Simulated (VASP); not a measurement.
# Nb3MoS8 (P1) in VASP: single point with PBE

Aim: the single point of Nb3MoS8 with PBE.

Program: VASP 6.6.1. These are calculated values, not measurements. Logs are shortened: lines on timing, memory, paths and dates and some standing lists are left out, and cuts for length are marked.

## (1) The cell of the first run

The typed cell holds 12 atoms: a = 3.308 Å, b = 3.308 Å, c = 29.542 Å, α = 90.05°, β = 89.65°, γ = 120.00°.

## (2) Single point, PBE

Contents of INCAR:

```
SYSTEM = Nb3MoS8
ALGO = Normal
EDIFF = 1E-6
ENCUT = 500
GGA = PE
GGA_COMPAT = .False.
ISIF = 2
ISMEAR = 0
LASPH = .True.
LCHARG = .False.
LREAL = .False.
LWAVE = .False.
NBANDS = 62
NELM = 120
PREC = Accurate
SIGMA = 0.2
```

Contents of KPOINTS:

```
k-points
0
Gamma
  6 6 1
  0 0 0
```

Contents of POSCAR:

```
Nb3MoS8
1.0
    3.3084755696      0.0000169798      0.0101788821
   -1.6542032978      2.8651984101     -0.0014490811
    0.0899488897      0.0358452688     29.5421344429
Nb Mo S
3 1 8
Direct
    0.6478438018      0.2965844292      0.7492029721
    0.7038879636      0.3536822243      0.2500297422
    0.2900783744      0.6509001226     -0.0002294904
    0.3582017470      0.6988507228      0.5009875803
   -0.0223500078     -0.0381645228      0.8024986005
    0.0336460353      0.0190342752      0.3033938750
   -0.0151286524     -0.0352196418      0.6958322786
    0.0409590301      0.0217442742      0.1967278203
   -0.0470860898     -0.0172282925      0.0531266285
    0.0214164844      0.0309098138      0.5525566517
   -0.0397752660     -0.0145671672      0.9464440311
    0.0283065796      0.0334737621      0.4494293102
```

Potentials or basis: VASP PAW PBE potentials, release 64 (Nb_sv, Mo_sv, S).

Run with:

```sh
cat potpaw_PBE.64/Nb_sv/POTCAR potpaw_PBE.64/Mo_sv/POTCAR potpaw_PBE.64/S/POTCAR > POTCAR
mpirun -np 1 vasp_std > vasp.out
```

OUTCAR:

```text
SYSTEM = Nb3MoS8
   EDIFF = 1E-6
   ENCUT = 500
   GGA = PE
   ISIF = 2
   ISMEAR = 0
   LASPH = .True.
   LREAL = .False.
   NELM = 120
   PREC = Accurate

 ion  position               nearest neighbor table
   1  0.648  0.297  0.749-   5 2.48   5 2.48   5 2.48   7 2.48   7 2.48   7 2.48
   2  0.704  0.354  0.250-   8 2.48   8 2.48   8 2.48   6 2.48   6 2.48   6 2.48
   3  0.290  0.651  1.000-  11 2.48  11 2.48   9 2.48  11 2.48   9 2.48   9 2.48
   4  0.358  0.699  0.501-  12 2.44  12 2.44  12 2.44  10 2.44  10 2.44  10 2.44
   5  0.978  0.962  0.802-   1 2.48   1 2.48   1 2.48
   6  0.034  0.019  0.303-   2 2.48   2 2.48   2 2.48
   7  0.985  0.965  0.696-   1 2.48   1 2.48   1 2.48
   8  0.041  0.022  0.197-   2 2.48   2 2.48   2 2.48
   9  0.953  0.983  0.053-   3 2.48   3 2.48   3 2.48
  10  0.021  0.031  0.553-   4 2.44   4 2.44   4 2.44
  11  0.960  0.985  0.946-   3 2.48   3 2.48   3 2.48
  12  0.028  0.033  0.449-   4 2.44   4 2.44   4 2.44

  LATTYP: Found a triclinic cell.
 ALAT       =     3.3084912278
 B/A-ratio  =     0.9999834814
 C/A-ratio  =     8.9292342314
 COS(alpha) =     0.0009095558
 COS(beta)  =     0.0061213184
 COS(gamma) =     0.4999900056

  Lattice vectors:

 A1 = (  -3.3084755696,  -0.0000169798,  -0.0101788821)
 A2 = (  -1.6542032978,   2.8651984101,  -0.0014490811)
 A3 = (  -0.0899488897,  -0.0358452688, -29.5421344429)

Analysis of symmetry for initial positions (statically):
=====================================================================
 Subroutine PRICEL returns:
 Original cell was already a primitive cell.

 Routine SETGRP: Setting up the symmetry group for a
 triclinic supercell.

 Subroutine GETGRP returns: Found  1 space group operations
 (whereof  1 operations were pure point group operations)
 out of a pool of  2 trial point group operations.

The static configuration has the point symmetry C_1 .

Analysis of symmetry for dynamics (positions and initial velocities):
=====================================================================
 Subroutine PRICEL returns:
 Original cell was already a primitive cell.

 Routine SETGRP: Setting up the symmetry group for a
 triclinic supercell.

 Subroutine GETGRP returns: Found  1 space group operations
 (whereof  1 operations were pure point group operations)
 out of a pool of  2 trial point group operations.

The dynamic configuration has the point symmetry C_1 .

 Subroutine INISYM returns: Found  1 space group operations
 (whereof  1 operations are pure point group operations),
 and found     1 'primitive' translations

----------------------------------------------------------------------------------------

                                     Primitive cell

  volume of cell :     280.0406

  direct lattice vectors                    reciprocal lattice vectors
     3.308475570  0.000016980  0.010178882     0.302256595  0.174505268 -0.001132038
    -1.654203298  2.865198410 -0.001449081    -0.000000488  0.349015473 -0.000423480
     0.089948890  0.035845269 29.542134443    -0.000104144 -0.000043007  0.033850327

  length of vectors
     3.308491228  3.308436576 29.542293126     0.349016359  0.349015730  0.033850514

  position of ions in fractional coordinates (direct lattice)
     0.647843802  0.296584429  0.749202972
     0.703887964  0.353682224  0.250029742
     0.290078374  0.650900123  0.999770510
     0.358201747  0.698850723  0.500987580
     0.977649992  0.961835477  0.802498601
     0.033646035  0.019034275  0.303393875
     0.984871348  0.964780358  0.695832279
     0.040959030  0.021744274  0.196727820
     0.952913910  0.982771707  0.053126629
     0.021416484  0.030909814  0.552556652
     0.960224734  0.985432833  0.946444031
     0.028306580  0.033473762  0.449429310

  ion indices of the primitive-cell ions
   primitive index   ion index
                 1           1
                 2           2
                 3           3
                 4           4
                 5           5
                 6           6
                 7           7
                 8           8
                 9           9
                10          10
                11          11
                12          12

----------------------------------------------------------------------------------------

 KPOINTS: k-points

Automatic generation of k-mesh.
 Grid dimensions read from file:
 generate k-points for:    6    6    1

 Generating k-lattice:

  Cartesian coordinates                     Fractional coordinates (reciprocal lattice)
     0.050376099  0.029084211 -0.000188673     0.166666667 -0.000000000  0.000000000
    -0.000000081  0.058169246 -0.000070580     0.000000000  0.166666667  0.000000000
    -0.000104144 -0.000043007  0.033850327     0.000000000  0.000000000  1.000000000

  Length of vectors
     0.058169393  0.058169288  0.033850514

  Shift w.r.t. Gamma in fractional coordinates (k-lattice)
     0.000000000  0.000000000  0.000000000

 Subroutine IBZKPT returns following result:
 ===========================================

 Found     20 irreducible k-points:

 Following reciprocal coordinates:
            Coordinates               Weight
  0.000000  0.000000  0.000000      1.000000
  0.166667  0.000000  0.000000      2.000000
  0.333333  0.000000 -0.000000      2.000000
  0.500000 -0.000000 -0.000000      1.000000
  0.000000  0.166667  0.000000      2.000000
  0.166667  0.166667  0.000000      2.000000
[... 12 lines left out ...]
  0.333333  0.500000  0.000000      2.000000
  0.500000  0.500000 -0.000000      1.000000
   k-points           NKPTS =     20   k-points in BZ     NKDIM =     20   number of bands    NBANDS=     62
   number of dos      NEDOS =    301   number of ions     NIONS =     12
   total plane-waves  NPLWV = 124416
   dimension x,y,z NGX =    24 NGY =   24 NGZ =  216
   dimension x,y,z NGXF=    48 NGYF=   48 NGZF=  432
   ions per type =               3   1   8
   NGX,Y,Z   is equivalent  to a cutoff of  12.06, 12.06, 12.16 a.u.
   NGXF,Y,Z  is equivalent  to a cutoff of  24.12, 24.12, 24.31 a.u.
 SYSTEM =  Nb3MoS8
   PREC   = accura    normal or accurate (medium, high low for compatibility)
   ISTART =      0    job   : 0-new  1-cont  2-samecut
   ICHARG =      2    charge: 1-file 2-atom 10-const
   ISPIN  =      1    spin polarized calculation?
   LNONCOLLINEAR =      F non collinear calculations
   LSORBIT =      F    spin-orbit coupling
   LASPH  =      T    aspherical Exc in radial PAW
   ENCUT  =  500.0 eV  36.75 Ry    6.06 a.u.   6.03  6.03 53.86*2*pi/ulx,y,z
   NELM   =    120;   NELMIN=  2; NELMDL= -5     # of ELM steps
   EDIFF  = 0.1E-05   stopping-criterion for ELM
   LREAL  =      F    real-space projection
   EDIFFG = 0.1E-04   stopping-criterion for IOM
   NSW    =      0    number of steps for IOM
   IBRION =     -1    ionic relax: 0-MD 1-quasi-New 2-CG
   NFREE  =      0    steps in history (QN), initial steepest desc. (CG)
   ISIF   =      2    stress and relaxation
   ISYM   =      2    0-nonsym 1-usesym 2-fastsym
   POTIM  = 0.5000    time-step for ionic-motion
   TEBEG  =    0.0;   TEEND  =   0.0 temperature during run
   PSTRESS=    0.0 pullay stress
   NELECT =     101.0000    total number of electrons
   NUPDOWN=      -1.0000    fix difference up-down
   EMIN   =  10.00;   EMAX   =-10.00  energy-range for DOS
   EFERMI =   0.00;   METHOD = LEGACY
   ISMEAR =     0;   SIGMA  =   0.20  broadening in eV -4-tet -1-fermi 0-gaus
   EFERMI_NEDOS =   21; number of points for ismear=-14 and -15
   IALGO  =     38    algorithm
   IMIX   =      4    mixing-type and parameters
     AMIX     =   0.40;   BMIX     =  1.00
     AMIX_MAG =   1.60;   BMIX_MAG =  1.00
  volume/ion in A,a.u.               =      23.34       157.48
  Fermi-wavevector in a.u.,A,eV,Ry     =   1.165310  2.202117 18.476007  1.357948
  Thomas-Fermi vector in A             =   2.301838
   LORBIT       =      0    0 simple, 1 ext, 2 COOP (PROOUT), +10 PAW based schemes
   GGA     = PE    functional components
   LHFCALC =     F    Hartree Fock is set to
   AEXX    =    0.0000 exact exchange contribution
   IVDW    =     0    specifies the selected vdW correction
   LEPSILON=     F    determine dielectric tensor
   LRPA    =     F    only Hartree local field effects (RPA)
 non-spin polarized calculation
 Gauss-broadening in eV      SIGMA  =   0.20
  energy-cutoff  :      500.00
  volume of cell :      280.04
 maximum number of plane-waves:      7199
   NGX = 13   NGY = 13   NGZ =107

 number of electron     100.9999995 magnetization

 Free energy of the ion-electron system (eV)
  ---------------------------------------------------
  ext. energy  EPLUGINS =         0.00000000
  ---------------------------------------------------
  free energy    TOTEN  =       -86.69791677 eV

  energy without entropy =      -86.52451359  energy(sigma->0) =      -86.61121518

 E-fermi :   4.2172     XC(G=0):  -9.1114

 val. band max:        4.1477729700   @ k =   0.0000   0.0000   0.0000
 cond. band min:       4.2481548154   @ k =   0.5000   0.3333  -0.0000
 fundamental gap:      0.1003818454
 Fermi energy:         4.2171877627

 k-point     1 :       0.0000    0.0000    0.0000
  band No.  band energies     occupation
      1     -57.2229      2.00000
      2     -50.7198      2.00000
      3     -50.7187      2.00000
      4     -50.7186      2.00000
      5     -31.2937      2.00000
      6     -31.2065      2.00000
[... 54 lines left out ...]
     61       7.2723      0.00000
     62       7.4042      0.00000

 k-point     2 :       0.1667    0.0000    0.0000
  band No.  band energies     occupation
      1     -57.2174      2.00000
      2     -50.7101      2.00000
      3     -50.7090      2.00000
      4     -50.7089      2.00000
      5     -31.2816      2.00000
      6     -31.2701      2.00000
[... 54 lines left out ...]
     61       7.1856      0.00000
     62       7.2208      0.00000

 k-point     3 :       0.3333    0.0000   -0.0000
  band No.  band energies     occupation
      1     -57.2063      2.00000
      2     -50.6906      2.00000
      3     -50.6895      2.00000
      4     -50.6894      2.00000
      5     -31.3951      2.00000
      6     -31.2572      2.00000
[... 1094 lines left out ...]
     61       7.7738      0.00000
     62       8.0502      0.00000

 k-point    20 :       0.5000    0.5000   -0.0000
  band No.  band energies     occupation
      1     -57.2007      2.00000
      2     -50.6808      2.00000
      3     -50.6797      2.00000
      4     -50.6796      2.00000
      5     -31.4566      2.00000
      6     -31.2649      2.00000
[... 54 lines left out ...]
     61       7.7336      0.00000
     62       7.8736      0.00000

------------------------ aborting loop because EDIFF is reached ----------------------------------------

  FORCE on cell =-STRESS in cart. coord.  units (eV):
  Direction    XX          YY          ZZ          XY          YZ          ZX
  --------------------------------------------------------------------------------------
  -------------------------------------------------------------------------------------
  Total       -0.4351726     -0.4395835     -0.4634865      0.0036635     -0.0012537      0.0041677
  in kB       -2.4897233     -2.5149589     -2.6517138      0.0209597     -0.0071728      0.0238442
  external PRESSURE =      -2.5521320 kB  Pullay stress =       0.0000000 kB

 VOLUME and BASIS-vectors are now :
 -----------------------------------------------------------------------------
  energy-cutoff  :      500.00
  volume of cell :      280.04
      direct lattice vectors                 reciprocal lattice vectors
     3.308475570  0.000016980  0.010178882     0.302256595  0.174505268 -0.001132038
    -1.654203298  2.865198410 -0.001449081    -0.000000488  0.349015473 -0.000423480
     0.089948890  0.035845269 29.542134443    -0.000104144 -0.000043007  0.033850327

 POSITION                                       TOTAL-FORCE (eV/Angst)
 -----------------------------------------------------------------------------------
      1.72015      0.87664     22.13922         0.002117      0.002036     -0.006595
      1.76622      1.02234      7.39306         0.002148      0.001250      0.000632
     -0.02708      1.90080     29.53736        -0.004213     -0.004508      0.008910
      0.07412      2.02031     14.80288        -0.000529      0.000655      0.004981
      1.71564      2.78463     23.71608        -0.001599      0.000573     -0.027588
      0.10712      0.06541      8.96322        -0.000117     -0.000959     -0.031706
      1.72507      2.78925     20.56500        -0.000310     -0.002776      0.036340
      0.11724      0.06935      5.81215        -0.001947     -0.000359      0.030709
      1.53177      2.81776      1.57775         0.003097      0.001561     -0.036814
      0.06943      0.10837     16.32388        -0.000084     -0.001105     -0.009842
      1.63191      2.85740     27.96832         0.000776      0.003024      0.027766
      0.07870      0.11202     13.27734         0.000662      0.000608      0.003206
 -----------------------------------------------------------------------------------
    total drift:                               -0.000693      0.000506     -0.000419

  FREE ENERGIE OF THE ION-ELECTRON SYSTEM (eV)
  ---------------------------------------------------
  free  energy   TOTEN  =       -86.6979167713 eV

  energy  without entropy=      -86.5245135875  energy(sigma->0) =      -86.61121518
```

Run time: 11 min. Hardware: 1 thread of Intel Xeon Platinum 8488C (Sapphire Rapids), shared host; peak memory 0.48 GiB.

What came out:

```
Free energy            : -86.6979 eV
Pressure               : -0.3 GPa
Largest force          : 0.037 eV/Å
Band gap on the k mesh : zero (an odd number of electrons rules out a gap without spin polarisation)
```

Forces on the atoms (eV/Å):
```
Nb   0.002  0.002 -0.007
Nb   0.002  0.001  0.001
Nb  -0.004 -0.005  0.009
Mo  -0.001  0.001  0.005
S   -0.002  0.001 -0.028
S    0.000 -0.001 -0.032
S    0.000 -0.003  0.036
S   -0.002  0.000  0.031
S    0.003  0.002 -0.037
S    0.000 -0.001 -0.010
S    0.001  0.003  0.028
S    0.001  0.001  0.003
```

Caveat: the k points lie up to 0.37 Å⁻¹ apart, too coarse for converged energies and pressures of a metal.
